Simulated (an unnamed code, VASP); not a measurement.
One calculation of Ge2TeS, two programs

The input POSCAR:

```
Ge2TeS
1.0
    2.0187036843      1.1654991156      6.5324671342
   -2.0187036843      1.1654991156      6.5324671342
    0.0000000000     -2.3309982311      6.5324671342
S Te Ge
1 1 2
Direct
    1.0000000000      0.0000000000      0.0000000000
    0.5000000000      0.5000000000      0.5000000000
    0.2586631631      0.2586631631      0.2586631631
    0.7413368369      0.7413368369      0.7413368369
```

The input INCAR.step1:

```
SYSTEM = Ge2TeS
ALGO = Normal ; EDIFF = 1E-4
ENCUT = 520 ; GGA = PE
ISMEAR = 0 ; LASPH = .True.
LCHARG = .False. ; LREAL = .False.
LWAVE = .True. ; NBANDS = 28
NELM = 100 ; PREC = Accurate
SIGMA = 0.01
```

INCAR.step2

```
SYSTEM = Ge2TeS
ALGO = Normal ; EDIFF = 1E-7
ENCUT = 520 ; ISIF = 2
ISMEAR = 0 ; ISTART = 1
LASPH = .True. ; LCHARG = .False.
LMIXTAU = .True. ; LREAL = .False.
LWAVE = .False. ; METAGGA = R2SCAN
NBANDS = 28 ; NELM = 100
PREC = Accurate ; SIGMA = 0.01
```

Contents of KPOINTS:

```
k-points
0
Gamma
  8 8 8
  0 0 0
```

Input for the unnamed code:

```yaml
crystal:
  lattice:
    - [2.0187036843, 1.1654991156, 6.5324671342]
    - [-2.0187036843, 1.1654991156, 6.5324671342]
    - [0.0, -2.3309982311, 6.5324671342]
  atoms:
    - { symbol: S, position: [1.0, 0.0, 0.0] }
    - { symbol: Te, position: [0.5, 0.5, 0.5] }
    - { symbol: Ge, position: [0.2586631631, 0.2586631631, 0.2586631631] }
    - { symbol: Ge, position: [0.7413368369, 0.7413368369, 0.7413368369] }
kpoints:
  mp_grid: { grid: [8, 8, 8] }
  band_path:
    path:
      - [0.0, 0.0, 0.0]
      - [0.5, 0.5, 0.5]
      - [0.8121117311, 0.1878882689, 0.5]
      - [0.5, -0.1878882689, 0.1878882689]
      - [0.5, 0.0, 0.0]
      - [0.3439441345, -0.3439441345, 0.0]
      - [0.6560558655, 0.0, 0.3439441345]
      - [0.5, 0.0, 0.5]
      - [0.0, 0.5, 0.5]
    npoints: 1
hamiltonian:
  xc: r2scan
scf:
  occupations: { method: fixed }
  n_extra_bands: 5
output:
  forces: true
  stress: true
  eigenvalues: true
```

Alike in both runs: task single point; functional r2SCAN; k mesh 8 × 8 × 8; no spin polarisation.

|  | VASP | unnamed code |
| --- | --- | --- |
| version | VASP 6.6.1 | unnamed code |
| potentials or method | VASP PAW PBE potentials, release 64 (S, Te, Ge_d) | plane waves, PAW |
| plane-wave cutoff (eV) | 520 | 500 |
| occupations | gaussian, width 0.01 eV | fixed |
| valence electrons in the cell | 40 | 50 |

The unnamed code gave:

| Property | Result |
| --- | --- |
| gap on the k mesh at the Fermi level (eV) | 0.28 |
| pressure (GPa) | -0.1 |
| traceless stress, the component that is largest in VASP (GPa) | 0.05 |
| rms of the force components (eV/Å) | 0.003 |

Question: What did VASP give for the same quantities?

Answer: gap on the k mesh at the Fermi level (eV): 0.28; pressure (GPa): -0.2; traceless stress, the component that is largest in VASP (GPa): 0.04; rms of the force components (eV/Å): 0.000.

VASP's potentials were made for PBE, not for r2SCAN. Atom by atom the forces differ by 0.003 eV/Å (rms over components). VASP's potentials hold 40 valence electrons a cell and the unnamed code's 50, so a difference there can come from the potentials and not from the codes.

Neither program's run includes spin-orbit coupling.

Run times:

|  | unnamed code | VASP |
| --- | --- | --- |
| wall time | 15 s | not given |
| run on | 2 threads | 1 core |
| processor | Arm Neoverse V1 | Intel Xeon 6975P-C (Granite Rapids) |
| launch command | `dft run input.yaml --threads 2 --pin off --max-ram 2764MiB --backend cpu --events-out ev --progress --plain --runs-dir out` | `mpirun -np 1 vasp_std > vasp.out` |

Each run was timed once on a host shared with other jobs, which can slow it. A time includes anything else that the run computed. The unnamed code was a development build.
